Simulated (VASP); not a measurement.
# As8O11F (a cell with a defect) in VASP: single point with PBE

Aim: the single point of As8O11F (a cell with a defect) with PBE.

Program: VASP 6.6.1. These are calculated values, not measurements. Logs are shortened: lines on timing, memory, paths and dates and some standing lists are left out, and cuts for length are marked.

### 1 The cell of the first run

The cell holds a defect, 20 atoms: a = 7.830 Å, b = 7.830 Å, c = 7.830 Å, α = 60.00°, β = 60.00°, γ = 60.00°.

### 2 Single point, PBE, collinear spin

INCAR

```
SYSTEM = As8O11F
ALGO = Normal
EDIFF = 1E-6
ENCUT = 520
GGA = PE
ISIF = 2
ISMEAR = -1
ISPIN = 2
LASPH = .True.
LCHARG = .False.
LORBIT = 11
LREAL = Auto
LWAVE = .False.
MAGMOM = 0 0 0 0 0 0 0 0 1 0 0 0 0 0 0 0 0 0 0 0
NBANDS = 76
NELM = 150
PREC = Accurate
SIGMA = 0.01
```

KPOINTS

```
k-points
0
Gamma
  3 3 3
  0 0 0
```

POSCAR

```
As8O11F
1.0
    0.0000000000      5.5367150000      5.5367150000
    5.5367150000      0.0000000000      5.5367150000
    5.5367150000      5.5367150000      0.0000000000
As F O
8 1 11
Direct
    0.3871485803      0.4009961879      0.4009961879
    0.4459853495      0.8464110904      0.8464110904
    0.3934158873      0.3968543714      0.8163138539
    0.8502491865      0.4054081731      0.8940934539
    0.8108590439      0.4009961879      0.4009961879
    0.8611924697      0.8464110904      0.8464110904
    0.3934158873      0.8163138539      0.3968543714
    0.8502491865      0.8940934539      0.4054081731
    0.9315555104      0.5684444896      0.5684444896
    0.3181583304      0.6825381081      0.3238161445
    0.5794960023      0.9205039977      0.9205039977
    0.6754874169      0.3238161445      0.6825381081
    0.5778307677      0.9283069120      0.5621629115
    0.3181583304      0.3238161445      0.6825381081
    0.9316994088      0.5621629115      0.9283069120
    0.6754874169      0.6825381081      0.3238161445
    0.3201383012      0.6798616988      0.6798616988
    0.5778307677      0.5621629115      0.9283069120
    0.6699427473      0.3300572527      0.3300572527
    0.9316994088      0.9283069120      0.5621629115
```

Potentials or basis: VASP PAW PBE potentials, release 64 (As, F, O).

On the command line:

```bash
$ cat potpaw_PBE.64/As/POTCAR potpaw_PBE.64/F/POTCAR potpaw_PBE.64/O/POTCAR > POTCAR
$ mpirun -np 1 vasp_std > vasp.out
```

OUTCAR:

```text
SYSTEM = As8O11F
   EDIFF = 1E-6
   ENCUT = 520
   GGA = PE
   ISIF = 2
   ISMEAR = -1
   ISPIN = 2
   LASPH = .True.
   LORBIT = 11
   LREAL = Auto
   NELM = 150
   PREC = Accurate

 ion  position               nearest neighbor table
   1  0.387  0.401  0.401-  10 1.82  14 1.82  19 1.84
   2  0.446  0.846  0.846-  11 1.82  13 1.84  18 1.84
   3  0.393  0.397  0.816-  12 1.82  14 1.82  17 1.83
   4  0.850  0.405  0.894-  15 1.81  18 1.81   9 2.11
   5  0.811  0.401  0.401-  12 1.82  16 1.82  19 1.84
   6  0.861  0.846  0.846-  11 1.82  15 1.84  20 1.84
   7  0.393  0.816  0.397-  16 1.82  10 1.82  17 1.83
   8  0.850  0.894  0.405-  13 1.81  20 1.81   9 2.11
   9  0.932  0.568  0.568-   4 2.11   8 2.11
  10  0.318  0.683  0.324-   1 1.82   7 1.82
  11  0.579  0.921  0.921-   6 1.82   2 1.82
  12  0.675  0.324  0.683-   5 1.82   3 1.82
  13  0.578  0.928  0.562-   8 1.81   2 1.84
  14  0.318  0.324  0.683-   1 1.82   3 1.82
  15  0.932  0.562  0.928-   4 1.81   6 1.84
  16  0.675  0.683  0.324-   5 1.82   7 1.82
  17  0.320  0.680  0.680-   3 1.83   7 1.83
  18  0.578  0.562  0.928-   4 1.81   2 1.84
  19  0.670  0.330  0.330-   1 1.84   5 1.84
  20  0.932  0.928  0.562-   8 1.81   6 1.84

  LATTYP: Found a face centered cubic cell.
 ALAT       =    11.0734300000

  Lattice vectors:

 A1 = (   0.0000000000,   5.5367150000,   5.5367150000)
 A2 = (   5.5367150000,   0.0000000000,   5.5367150000)
 A3 = (   5.5367150000,   5.5367150000,   0.0000000000)

Analysis of symmetry for initial positions (statically):
=====================================================================
 Subroutine PRICEL returns:
 Original cell was already a primitive cell.

 Routine SETGRP: Setting up the symmetry group for a
 face centered cubic supercell.

 Subroutine GETGRP returns: Found  4 space group operations
 (whereof  4 operations were pure point group operations)
 out of a pool of 48 trial point group operations.

The static configuration has the point symmetry C_2v.

Analysis of symmetry for dynamics (positions and initial velocities):
=====================================================================
 Subroutine PRICEL returns:
 Original cell was already a primitive cell.

 Routine SETGRP: Setting up the symmetry group for a
 face centered cubic supercell.

 Subroutine GETGRP returns: Found  4 space group operations
 (whereof  4 operations were pure point group operations)
 out of a pool of 48 trial point group operations.

The dynamic configuration has the point symmetry C_2v.

Analysis of structural, dynamic, and magnetic symmetry:
=====================================================================
 Subroutine PRICEL returns:
 Original cell was already a primitive cell.

 Routine SETGRP: Setting up the symmetry group for a
 face centered cubic supercell.

 Subroutine GETGRP returns: Found  4 space group operations
 (whereof  4 operations were pure point group operations)
 out of a pool of 48 trial point group operations.

The overall configuration has the point symmetry C_2v.

 Subroutine INISYM returns: Found  4 space group operations
 (whereof  4 operations are pure point group operations),
 and found     1 'primitive' translations

----------------------------------------------------------------------------------------

                                     Primitive cell

  volume of cell :     339.4584

  direct lattice vectors                    reciprocal lattice vectors
     0.000000000  5.536715000  5.536715000    -0.090306256  0.090306256  0.090306256
     5.536715000  0.000000000  5.536715000     0.090306256 -0.090306256  0.090306256
     5.536715000  5.536715000  0.000000000     0.090306256  0.090306256 -0.090306256

  length of vectors
     7.830097444  7.830097444  7.830097444     0.156415023  0.156415023  0.156415023

  position of ions in fractional coordinates (direct lattice)
     0.387148580  0.400996188  0.400996188
     0.445985349  0.846411090  0.846411090
     0.393415887  0.396854371  0.816313854
     0.850249187  0.405408173  0.894093454
     0.810859044  0.400996188  0.400996188
     0.861192470  0.846411090  0.846411090
[... 12 lines left out ...]
     0.669942747  0.330057253  0.330057253
     0.931699409  0.928306912  0.562162912

  ion indices of the primitive-cell ions
   primitive index   ion index
                 1           1
                 2           2
                 3           3
                 4           4
                 5           5
                 6           6
[... 12 lines left out ...]
                19          19
                20          20

----------------------------------------------------------------------------------------

 KPOINTS: k-points

Automatic generation of k-mesh.
 Grid dimensions read from file:
 generate k-points for:    3    3    3

 Generating k-lattice:

  Cartesian coordinates                     Fractional coordinates (reciprocal lattice)
    -0.030102085  0.030102085  0.030102085     0.333333333  0.000000000  0.000000000
     0.030102085 -0.030102085  0.030102085     0.000000000  0.333333333  0.000000000
     0.030102085  0.030102085 -0.030102085     0.000000000  0.000000000  0.333333333

  Length of vectors
     0.052138341  0.052138341  0.052138341

  Shift w.r.t. Gamma in fractional coordinates (k-lattice)
     0.000000000  0.000000000  0.000000000

 Subroutine IBZKPT returns following result:
 ===========================================

 Found      8 irreducible k-points:

 Following reciprocal coordinates:
            Coordinates               Weight
  0.000000  0.000000  0.000000      1.000000
  0.333333  0.000000  0.000000      4.000000
  0.000000  0.333333  0.000000      4.000000
  0.333333  0.333333  0.000000      4.000000
  0.000000  0.333333  0.333333      2.000000
 -0.333333  0.333333  0.000000      8.000000
  0.000000 -0.333333  0.333333      2.000000
  0.333333 -0.333333 -0.333333      2.000000
   k-points           NKPTS =      8   k-points in BZ     NKDIM =      8   number of bands    NBANDS=     76
   number of dos      NEDOS =    301   number of ions     NIONS =     20
   total plane-waves  NPLWV = 216000
   dimension x,y,z NGX =    60 NGY =   60 NGZ =   60
   dimension x,y,z NGXF=   120 NGYF=  120 NGZF=  120
   ions per type =               8   1  11
   NGX,Y,Z   is equivalent  to a cutoff of  12.74, 12.74, 12.74 a.u.
   NGXF,Y,Z  is equivalent  to a cutoff of  25.48, 25.48, 25.48 a.u.
 SYSTEM =  As8O11F
   PREC   = accura    normal or accurate (medium, high low for compatibility)
   ISTART =      0    job   : 0-new  1-cont  2-samecut
   ICHARG =      2    charge: 1-file 2-atom 10-const
   ISPIN  =      2    spin polarized calculation?
   LNONCOLLINEAR =      F non collinear calculations
   LSORBIT =      F    spin-orbit coupling
   LASPH  =      T    aspherical Exc in radial PAW
   ENCUT  =  520.0 eV  38.22 Ry    6.18 a.u.  14.56 14.56 14.56*2*pi/ulx,y,z
   NELM   =    150;   NELMIN=  2; NELMDL= -5     # of ELM steps
   EDIFF  = 0.1E-05   stopping-criterion for ELM
   LREAL  =      T    real-space projection
   EDIFFG = 0.1E-04   stopping-criterion for IOM
   NSW    =      0    number of steps for IOM
   IBRION =     -1    ionic relax: 0-MD 1-quasi-New 2-CG
   NFREE  =      0    steps in history (QN), initial steepest desc. (CG)
   ISIF   =      2    stress and relaxation
   ISYM   =      2    0-nonsym 1-usesym 2-fastsym
   POTIM  = 0.5000    time-step for ionic-motion
   TEBEG  =    0.0;   TEEND  =   0.0 temperature during run
   PSTRESS=    0.0 pullay stress
   NELECT =     113.0000    total number of electrons
   NUPDOWN=      -1.0000    fix difference up-down
   EMIN   =  10.00;   EMAX   =-10.00  energy-range for DOS
   EFERMI =   0.00;   METHOD = LEGACY
   ISMEAR =    -1;   SIGMA  =   0.01  broadening in eV -4-tet -1-fermi 0-gaus
   EFERMI_NEDOS =   21; number of points for ismear=-14 and -15
   IALGO  =     38    algorithm
   IMIX   =      4    mixing-type and parameters
     AMIX     =   0.40;   BMIX     =  1.00
     AMIX_MAG =   1.60;   BMIX_MAG =  1.00
  volume/ion in A,a.u.               =      16.97       114.54
  Fermi-wavevector in a.u.,A,eV,Ry     =   1.134590  2.144064 17.514693  1.287294
  Thomas-Fermi vector in A             =   2.271294
   LORBIT       =     11    0 simple, 1 ext, 2 COOP (PROOUT), +10 PAW based schemes
   GGA     = PE    functional components
   LHFCALC =     F    Hartree Fock is set to
   AEXX    =    0.0000 exact exchange contribution
   IVDW    =     0    specifies the selected vdW correction
   LEPSILON=     F    determine dielectric tensor
   LRPA    =     F    only Hartree local field effects (RPA)
 spin polarized calculation
  energy-cutoff  :      520.00
  volume of cell :      339.46
 maximum number of plane-waves:      9185
 NGX is ok and might be reduce to    60

 number of electron     112.9999996 magnetization       0.0035989

 Free energy of the ion-electron system (eV)
  ---------------------------------------------------
  ext. energy  EPLUGINS =         0.00000000
  ---------------------------------------------------
  free energy    TOTEN  =      -116.57544246 eV

  energy without entropy =     -116.57424120  energy(sigma->0) =     -116.57484183

 E-fermi :   3.9759     XC(G=0):  -8.7259

 val. band max:        3.9016793866   @ k =   0.0000   0.3333   0.0000
 cond. band min:       3.9905103747   @ k =   0.0000  -0.3333   0.3333
 fundamental gap:      0.0888309881
 Fermi energy:         3.9759472190

 spin component 1

 k-point     1 :       0.0000    0.0000    0.0000
  band No.  band energies     occupation
      1     -21.3325      1.00000
      2     -18.8988      1.00000
      3     -18.4070      1.00000
      4     -17.5989      1.00000
      5     -17.4419      1.00000
      6     -17.4259      1.00000
[... 60 lines left out ...]
     67       6.7250      0.00000
     68       6.7529      0.00000
[... 495 lines left out ...]
     67       6.7260      0.00000
     68       7.1171      0.00000
 Fermi energy:         3.9759472190

 spin component 2

 k-point     1 :       0.0000    0.0000    0.0000
  band No.  band energies     occupation
      1     -21.3324      1.00000
      2     -18.8987      1.00000
      3     -18.4070      1.00000
      4     -17.5987      1.00000
      5     -17.4418      1.00000
      6     -17.4259      1.00000
[... 60 lines left out ...]
     67       6.7251      0.00000
     68       6.7531      0.00000
[... 495 lines left out ...]
     67       6.7263      0.00000
     68       7.1173      0.00000
 [bands above 68 left out]

------------------------ aborting loop because EDIFF is reached ----------------------------------------

  FORCE on cell =-STRESS in cart. coord.  units (eV):
  Direction    XX          YY          ZZ          XY          YZ          ZX
  --------------------------------------------------------------------------------------
  -------------------------------------------------------------------------------------
  Total        6.4615000      5.1204805      5.1204805      0.0000000      0.4022533      0.0000000
  in kB       30.4970214     24.1676710     24.1676710      0.0000000      1.8985571      0.0000000
  external PRESSURE =      26.2774545 kB  Pullay stress =       0.0000000 kB

 VOLUME and BASIS-vectors are now :
 -----------------------------------------------------------------------------
  energy-cutoff  :      520.00
  volume of cell :      339.46
      direct lattice vectors                 reciprocal lattice vectors
     0.000000000  5.536715000  5.536715000    -0.090306256  0.090306256  0.090306256
     5.536715000  0.000000000  5.536715000     0.090306256 -0.090306256  0.090306256
     5.536715000  5.536715000  0.000000000     0.090306256  0.090306256 -0.090306256

 POSITION                                       TOTAL-FORCE (eV/Angst)
 -----------------------------------------------------------------------------------
      4.44040      4.36373      4.36373        -0.170833     -0.142271     -0.142271
      9.37267      7.15563      7.15563         0.123979     -0.174371     -0.174371
      6.71697      6.69793      4.37550         0.179114      0.171534     -0.171534
      7.19497      9.65793      6.95222        -0.211196      0.108599     -0.108599
      4.44040      6.70970      6.70970        -0.170833      0.142271      0.142271
      9.37267      9.45451      9.45451         0.123979      0.174371      0.174371
[... 12 lines left out ...]
      3.65487      5.53672      5.53672        -0.062275      0.000000      0.000000
      8.25231      8.27109     10.29832         0.020245      0.032482      0.079818
 -----------------------------------------------------------------------------------
    total drift:                                0.013193      0.000002      0.000002

  FREE ENERGIE OF THE ION-ELECTRON SYSTEM (eV)
  ---------------------------------------------------
  free  energy   TOTEN  =      -116.5754424617 eV

  energy  without entropy=     -116.5742411988  energy(sigma->0) =     -116.57484183

 total charge

# of ion       s       p       d       tot
------------------------------------------
    1        1.309   1.174   0.178   2.662
    2        1.315   1.158   0.177   2.650
    3        1.310   1.171   0.180   2.661
    4        1.327   1.149   0.140   2.616
    5        1.309   1.174   0.178   2.662
    6        1.315   1.158   0.177   2.650
[... 12 lines left out ...]
   19        1.584   3.467   0.000   5.051
   20        1.575   3.473   0.000   5.048
--------------------------------------------------
tot         29.625  51.803   1.350  82.778

 magnetization (x)

# of ion       s       p       d       tot
------------------------------------------
    1        0.000   0.000   0.000   0.000
    2        0.000   0.000   0.000   0.000
    3        0.000   0.000   0.000   0.000
    4        0.000   0.001   0.000   0.001
    5        0.000   0.000   0.000   0.000
    6        0.000   0.000   0.000   0.000
[... 12 lines left out ...]
   19        0.000   0.000   0.000   0.000
   20        0.000  -0.000   0.000  -0.000
--------------------------------------------------
tot          0.000   0.002   0.000   0.002
```

Wall time 16 min (1 thread of Intel Xeon (Emerald Rapids), shared host); peak memory 0.8 GiB.

What came out:

```yaml
Free_energy: -116.5754 eV
Pressure: 2.6 GPa
Largest_force: 0.302 eV/Å
Net_moment: 0.00 μB per cell
Valence_electrons_inside_the_program's_atomic_spheres: As 2.66, 2.65, 2.62 (each value once); F 6.05; O 5.05
```

Forces in eV/Å, atoms in the order of the input:
```
As  -0.171 -0.142 -0.142
As   0.124 -0.174 -0.174
As   0.179  0.172 -0.172
As  -0.211  0.109 -0.109
As  -0.171  0.142  0.142
As   0.124  0.174  0.174
As   0.179 -0.172  0.172
As  -0.211 -0.109  0.109
F   -0.010  0.000  0.000
O   -0.008 -0.094  0.007
O    0.093  0.000  0.000
O   -0.008  0.094 -0.007
O    0.020 -0.080 -0.032
O   -0.008  0.007 -0.094
O    0.020  0.080  0.032
O   -0.008 -0.007  0.094
O    0.086  0.000  0.000
O    0.020 -0.032 -0.080
O   -0.062  0.000  0.000
O    0.020  0.032  0.080
```
